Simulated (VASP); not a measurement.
Here is a VASP 6.6.1 calculation.

INCAR

```
  PREC = Accurate
  ENCUT = 520
  EDIFF = 1E-8
  ISMEAR = -1
  SIGMA = 0.05
  LREAL = False
  LASPH = True
  NELM = 60
  ALGO = Normal
  ISIF = 2
  LWAVE = False
  LCHARG = False
  GGA = CA
  LEFG = True
  NBANDS = 16
```

Contents of KPOINTS:

```
regular mesh
0
Gamma
  11 11 11
```

The input POSCAR:

```
GaAs
1.0
    0.0000000000      2.8268500000      2.8833870000
    2.8268500000      0.0000000000      2.8833870000
    2.8268500000      2.8268500000      0.0000000000
Ga As
1 1
Direct
    0.0000000000      0.0000000000      0.0000000000
    0.7500000000      0.7500000000      0.7500000000
```

Potentials or basis: VASP PAW LDA potentials, release 64 (Ga_d, As).

Run with:

```bash
$ cat potpaw_LDA.64/Ga_d/POTCAR potpaw_LDA.64/As/POTCAR > POTCAR
$ mpirun -np 1 vasp_std > vasp.out
```

(1) Predict the pressure.

(2) Predict the band gap on the k mesh.

Answers

(1) -2.8 GPa.

(2) 0.14 eV.

Caveat: the cell differs from its parent crystal (zz strain of +2 %); semilocal functionals underestimate gaps, and a narrow one can read as zero; without QUAD_EFG the Cq values of the log hold for a quadrupole moment of 1 mb, not for the nuclei.

The VASP run behind this (2 atoms in its input) took 1.8 min on one MPI rank of AMD EPYC 7R43 (Zen 3). The host was shared, so the time is rough.
